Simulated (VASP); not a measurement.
Set up this calculation in VASP 6.6.1, as the native input.

| Property | Result |
| --- | --- |
| Task | single point |
| Functional | LDA |
| Potentials or basis | VASP PAW LDA potentials, release 64 (H, C, Ga_d) |
| Cutoff | 520 eV |
| k mesh | 3 × 3 × 1 |
| Occupations | gaussian, width 0.05 eV |
| Spin | collinear spin |
| Starting moments | [0.0, 0.0, 0.0, 0.0, 0.0, 0.0, 0.0, 0.0, 0.0, 0.0, 0.0, 0.0, 0.0, 0.0, 0.0, 0.0, 0.0, 0.0, 0.0, 0.28, 0.0] μB |
| Dipole correction | no |
| Further INCAR settings | ALGO = Normal; EDIFF = 1e-06; NBANDS = 60; NELMDL = -8 |

The structure of GaH4C16 lies in POSCAR:

```
GaH4C16
1.0
    5.0487420000      0.0000000000      0.0000000000
    2.5243710000      4.3723390000      0.0000000000
    0.0000000000      0.0000000000     16.6764260000
H C Ga
4 16 1
Direct
    0.1666667848      0.1666666285      0.0599648870
    0.6666667848      0.1666666285      0.0599648870
    0.1666666285      0.6666667429      0.0599648870
    0.6666666285      0.6666667429      0.0599648870
    0.1666667848      0.1666666285      0.1259263226
    0.6666667848      0.1666666285      0.1259263226
    0.1666666285      0.6666667429      0.1259263226
    0.6666666285      0.6666667429      0.1259263226
   -0.1666666285      0.3333332571      0.1568253294
    0.3333333715      0.3333332571      0.1568253294
   -0.1666667848      0.8333333715      0.1568253294
    0.3333332152      0.8333333715      0.1568253294
   -0.1666666285      0.3333332571      0.2495222897
    0.3333333715      0.3333332571      0.2495222897
   -0.1666667848      0.8333333715      0.2495222897
    0.3333332152      0.8333333715      0.2495222897
    0.0000000000      0.0000000000      0.2804212965
    0.5000000000      0.0000000000      0.2804212965
   -0.0000001562      0.5000001144      0.2804212965
    0.4999998438      0.5000001144      0.2804212965
    0.0498041247      0.0539820906      0.3985521838
```

The input as run:

INCAR

```
SYSTEM = GaH4C16
PREC = Accurate
ENCUT = 520
EDIFF = 1E-6
ISMEAR = 0
SIGMA = 0.05
LREAL = .False.
LASPH = .True.
NELM = 200
ALGO = Normal
ISIF = 2
LWAVE = .False.
LCHARG = .False.
ISPIN = 2
MAGMOM = 0 0 0 0 0 0 0 0 0 0 0 0 0 0 0 0 0 0 0 0.28 0
LORBIT = 11
GGA = CA
NBANDS = 60
GGA_COMPAT = .False.
NELMDL = -8
```

KPOINTS

```
Automatic mesh
0
Gamma
  3 3 1
  0 0 0
```

Potentials or basis: VASP PAW LDA potentials, release 64 (H, C, Ga_d).

Run with:

```console
$ cat potpaw_LDA.64/H/POTCAR potpaw_LDA.64/C/POTCAR potpaw_LDA.64/Ga_d/POTCAR > POTCAR
$ mpirun -np 1 vasp_std > vasp.out
```

It gave:

```yaml
Largest_force: 3.275 eV/Å
Net_moment: 1.84 μB per cell
Site_moments: H +0.00; C +0.01, -0.00, +0.03, +0.00, -0.02, +0.28 (each value once); Ga -0.00 μB
Valence_electrons_inside_the_program's_atomic_spheres: H 0.68; C 2.59, 2.54, 2.55, 2.52, 2.44, 2.43 (each value once); Ga 11.48
```

Caveat: the k points lie up to 0.48 Å⁻¹ apart; a moment this small can come from the mesh or the smearing; there is no dipole correction, which matters where the two faces differ.

Run time: 9.2 min on 1 thread of Oxide Virtual Turin-like Processor (shared host), peak memory 0.46 GiB.
